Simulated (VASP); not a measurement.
Here is a VASP 6.6.1 calculation.

INCAR

```
SYSTEM = TeMoS
  ALGO = Normal
  DIPOL = 0.5 0.5 0.295
  EDIFF = 1E-6
  ENCUT = 400
  GGA = PE
  GGA_COMPAT = .FALSE.
  IDIPOL = 3
  ISIF = 2
  ISMEAR = 0
  LASPH = .TRUE.
  LCHARG = .TRUE.
  LDIPOL = .TRUE.
  LELF = .TRUE.
  LREAL = .FALSE.
  LVACPOTAV = .TRUE.
  LVHAR = .TRUE.
  LWAVE = .FALSE.
  NBANDS = 20
  NELM = 120
  NELMDL = -8
  PREC = Accurate
  SIGMA = 0.01
```

Contents of KPOINTS:

```
k-points
0
G
  6 6 1
  0 0 0
```

File POSCAR:

```
TeMoS
1.0
    3.3412161630      0.0000000000      0.0000000000
   -1.6706080815      2.8935780767      0.0000000000
    0.0000000000      0.0000000000     30.5502953008
Mo S Te
1 1 1
Direct
    0.0000000000      0.0000000000      0.3005047140
    0.3333333333      0.6666666667      0.3476552986
    0.6666666667      0.3333333333      0.2356284987
```

Potentials or basis: VASP PAW PBE potentials, release 64 (Mo_sv, S, Te).

Run with:

```bash
$ cat potpaw_PBE.64/Mo_sv/POTCAR potpaw_PBE.64/S/POTCAR potpaw_PBE.64/Te/POTCAR > POTCAR
$ mpirun -np 1 vasp_std > vasp.out
```

Q: Estimate the band gap on the k mesh.

A: 0.37 eV (least direct gap 0.52 eV).

Q: Estimate the largest force.

A: 0.307 eV/Å.

Forces on the atoms (eV/Å):
```
Mo   0.000  0.000  0.071
S    0.000  0.000  0.236
Te   0.000  0.000 -0.307
```

Caveat: spin-orbit coupling is left out, which moves the levels of the heavy elements.

Run time: the PBE single point behind this (3 atoms in its input) took 2.2 min of wall time on one MPI rank of Intel Xeon 8481C. The host was shared with other jobs.
